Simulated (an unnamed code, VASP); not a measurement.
# One calculation of Na3Al, two programs

Contents of INCAR:

```
SYSTEM = Na3Al
PREC = Accurate
ENCUT = 520
EDIFF = 1E-6
ISMEAR = -1
SIGMA = 0.1
LREAL = .FALSE.
LASPH = .TRUE.
NELM = 100
ALGO = Normal
ISIF = 2
LWAVE = .FALSE.
LCHARG = .FALSE.
GGA = PS
NBANDS = 20
```

KPOINTS

```
regular mesh
0
G
  5 5 5
  0 0 0
```

File POSCAR:

```
Na3Al
1.0
    0.0000000000      3.8330000000      3.8330000000
    3.8330000000      0.0000000000      3.8330000000
    3.8330000000      3.8330000000      0.0000000000
Na Al
3 1
Direct
    0.2500000000      0.2500000000      0.2500000000
    0.7532611531      0.7532611531      0.7467388469
    0.5000000000      0.5000000000      0.5000000000
    0.0000000000      0.0000000000      0.0000000000
```

Input for the unnamed code:

```yaml
crystal:
  lattice:
    - [0.0, 3.833, 3.833]
    - [3.833, 0.0, 3.833]
    - [3.833, 3.833, 0.0]
  atoms:
    - { symbol: Na, position: [0.25, 0.25, 0.25] }
    - { symbol: Na, position: [0.7532611531437516, 0.7532611531437516, 0.7467388468562484] }
    - { symbol: Na, position: [0.5, 0.5, 0.5] }
    - { symbol: Al, position: [0.0, 0.0, 0.0] }
basis:
  ecutwfc: 550.0
kpoints:
  mp_grid:
    grid: [5, 5, 5]
hamiltonian:
  xc: pbesol
scf:
  occupations:
    method: fermi_dirac
    width: 0.1
output:
  forces: true
```

Alike in both runs: task single point; functional PBEsol; k mesh 5 × 5 × 5; occupations fermi-dirac, width 0.1 eV; no spin polarisation.

|  | VASP | unnamed code |
| --- | --- | --- |
| version | VASP 6.6.1 | unnamed code |
| potentials or method | VASP PAW PBE potentials, release 64 (Na_pv, Al), cutoff 520 eV | plane waves, PAW |
| valence electrons in the cell | 24 | 30 |

|  | VASP | unnamed code | unnamed code less VASP |
| --- | --- | --- | --- |
| rms of the force components (eV/Å) | 0.012 | 0.012 | +0.0002 |

VASP's potentials were made for PBE, not for PBEsol. Atom by atom the forces differ by 0.000 eV/Å (rms over components). The functional is the same, so the differences come from potentials, cutoffs and numerics. VASP's potentials hold 24 valence electrons a cell and the unnamed code's 30, so a difference there can come from the potentials and not from the codes.
